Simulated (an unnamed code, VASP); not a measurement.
AlBO2 in VASP and in the unnamed code

```
CELL_PARAMETERS angstrom
2.08278 -2.63712 0.11221
2.08278 2.63712 0.11221
-0.69814 0.00000 7.68044
ATOMIC_POSITIONS crystal
Al 0.97348 0.18269 0.81842
Al 0.18269 0.97348 0.31842
B 0.58235 0.85079 0.00851
B 0.85079 0.58235 0.50851
O 0.97444 0.66335 0.68655
O 0.66335 0.97444 0.18655
O 0.27986 0.50941 0.98538
O 0.50941 0.27986 0.48538
```

Change from the starting cell: the structure that the rattled cell fell into.

Alike in both runs: functional PBE; k mesh 6 × 6 × 2; occupations gaussian, width 0.1 eV; no spin polarisation.

The unnamed code relaxed the structure, and its values are those at the end. VASP's run is a single point on that final structure, the one shown.

|  | VASP | unnamed code |
| --- | --- | --- |
| version | VASP 6.6.1 | unnamed code |
| potentials or method | VASP PAW PBE potentials, release 64 (Al, B, O), cutoff 520 eV | scalar-relativistic, plane waves, PAW |
| valence electrons in the cell | 36 | 36 |

|  | VASP | unnamed code | unnamed code less VASP |
| --- | --- | --- | --- |
| gap on the k mesh at the Fermi level (eV) | 2.08 | 2.09 | +0.004 |
| least direct gap on the mesh (eV) | 2.10 | 2.11 | +0.004 |
| pressure (GPa) | 0.0 | 0.0 | -0.07 |
| rms of the force components (eV/Å) | 0.037 | 0.018 | -0.0191 |

Cost of the runs:

|  | VASP | unnamed code |
| --- | --- | --- |
| wall time | not given | 108 s |
| run on | 1 core | 1 thread |
| processor | AMD EPYC 9R45 (Zen 5) | Arm Neoverse N1 |
| launch command | `mpirun -np 1 vasp_std > vasp.out` | `dft run input.yaml --threads 1 --pin off --max-ram 2048MiB --backend cpu --events-out ev --progress --plain --runs-dir out` |

Each run was timed once on a host shared with other jobs, which can slow it. The unnamed code's time covers its whole relaxation, of 12 steps. The unnamed code was a development build. These times show the scale of the cost.
